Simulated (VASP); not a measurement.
BiAs:

```
Bi As
1.0
     3.40311    0.00000    0.00000
    -1.70156    2.94718    0.00000
     0.00000    0.00000    5.36649
Bi As
1 1
Cartesian
  0.0000 1.9648 0.0000
  1.7016 0.9824 2.6832
```

The cell was generated, and may not be a known phase.

| Property | Result |
| --- | --- |
| Program | VASP 6.6.1 |
| Task | relaxation of cell and atoms |
| Functional | PBE |
| Potentials or basis | VASP PAW PBE potentials, release 64 (Bi_d, As) |
| Cutoff | 500 eV |
| k mesh | 7 × 7 × 4 |
| Occupations | gaussian, width 0.2 eV |
| Spin | no spin polarisation |

At the start: pressure -2.4 GPa; volume 26.91 Å³/atom.

Q: Where does the relaxation end?

A: Over 4 steps the energy falls by 15.6 meV/atom and the volume is 25.70 Å³/atom (-4.5 %); space group P-6m2 (No. 187, to 0.1 Å) before and after.

Step by step:
| step | energy change (eV) | largest force (eV/Å) | pressure (GPa) | volume (Å³) |
| --- | --- | --- | --- | --- |
| 1 | 0.0000 | 0.0000 | -2.38 | 53.82 |
| 2 | -0.0258 | 0.0000 | 1.02 | 50.76 |
| 3 | -0.0267 | 0.0000 | 0.45 | 51.19 |
| 4 | -0.0312 | 0.0000 | 0.20 | 51.39 |

Final structure:
```
Bi As
1.0
     3.38994    0.00000    0.00000
    -1.69497    2.93577    0.00000
     0.00000    0.00000    5.16382
Bi As
1 1
Cartesian
  0.0000 1.9572 0.0000
  1.6950 0.9786 2.5819
```

The PBE cell relaxation behind this (2 atoms in its input) took 79 s of wall time on one MPI rank of Intel Xeon (Emerald Rapids). Command: `mpirun -np 1 vasp_std > vasp.out`. The host was shared with other jobs, which can slow a run.
